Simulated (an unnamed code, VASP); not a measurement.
## Ge2Sb2Te: VASP beside the unnamed code

INCAR

```
SYSTEM = Ge2Sb2Te
PREC = Accurate
ENCUT = 500
EDIFF = 1E-6
ISMEAR = 0
SIGMA = 0.1
LREAL = .FALSE.
LASPH = .TRUE.
NELM = 120
ALGO = Normal
ISIF = 2
LWAVE = .FALSE.
LCHARG = .FALSE.
GGA = PE
NBANDS = 30
GGA_COMPAT = .FALSE.
```

File KPOINTS:

```
Automatic mesh
0
G
  6 6 2
  0 0 0
```

POSCAR

```
Ge2Sb2Te
1.0
    4.1388730562      0.0000000000      0.0000000000
   -2.0694365281      3.5843692097      0.0000000000
    0.0000000000      0.0000000000      8.9442078819
Ge Sb Te
2 2 1
Direct
    0.0000000000      0.0000000000      0.9980905284
    0.6666666667      0.3333333333      0.6158077065
    0.6666666667      0.3333333333      0.1700824757
    0.3333333333      0.6666666667      0.8085351977
    0.3333333333      0.6666666667      0.4074861016
```

Input for the unnamed code:

```yaml
crystal:
  lattice:
    - [4.1388730562, 0.0, 0.0]
    - [-2.0694365281, 3.5843692097, 0.0]
    - [0.0, 0.0, 8.9442078819]
  atoms:
    - { symbol: Ge, position: [0.0, 0.0, 0.9980905284] }
    - { symbol: Ge, position: [0.6666666667, 0.3333333333, 0.6158077065] }
    - { symbol: Sb, position: [0.6666666667, 0.3333333333, 0.1700824757] }
    - { symbol: Sb, position: [0.3333333333, 0.6666666667, 0.8085351977] }
    - { symbol: Te, position: [0.3333333333, 0.6666666667, 0.4074861016] }
basis:
  ecutwfc: 420
kpoints:
  mp_grid: { grid: [6, 6, 2] }
hamiltonian:
  xc: pbe
scf:
  occupations: { method: gaussian, width: 0.1 }
  lower_state_search: "off"
output:
  forces: true
  stress: true
  eigenvalues: true
```

Change from the starting cell: species swapped into the Mg2ZnAs2 type (P3m1, No. 156).

Alike in both runs: task single point; functional PBE; k mesh 6 × 6 × 2; occupations gaussian, width 0.1 eV; no spin polarisation.

|  | VASP | unnamed code |
| --- | --- | --- |
| version | VASP 6.6.1 | unnamed code |
| potentials or method | VASP PAW PBE potentials, release 64 (Ge_d, Sb, Te), cutoff 500 eV | scalar-relativistic, plane waves, PAW |
| valence electrons in the cell | 44 | 74 |

The unnamed code gave:

| Quantity | Value |
| --- | --- |
| gap on the k mesh at the Fermi level (eV) | none |
| pressure (GPa) | 0.2 |
| traceless stress, the component that is largest in VASP (GPa) | 1.46 |
| rms of the force components (eV/Å) | 0.089 |

Which values does VASP return?

gap on the k mesh at the Fermi level (eV): none; pressure (GPa): 0.2; traceless stress, the component that is largest in VASP (GPa): 1.45; rms of the force components (eV/Å): 0.091.

Atom by atom the forces differ by 0.003 eV/Å (rms over components). A gap of «none» marks a metal or a gap that the smearing closes. VASP's potentials hold 44 valence electrons a cell and the unnamed code's 74, so a difference there can come from the potentials and not from the codes.

Neither program's run includes spin-orbit coupling.

Time and hardware:

- unnamed code: 6.8 s of wall time on 1 thread of an Intel Xeon Platinum 8488C (Sapphire Rapids), started by `dft run input.yaml --threads 1 --pin off --max-ram 2560MiB --backend cpu --events-out ev --progress --plain --runs-dir out`.

Each run was timed once on a host shared with other jobs, which can slow it. A run may also have computed things that aren't shown. The unnamed code was a development build. These times show the scale of the cost.
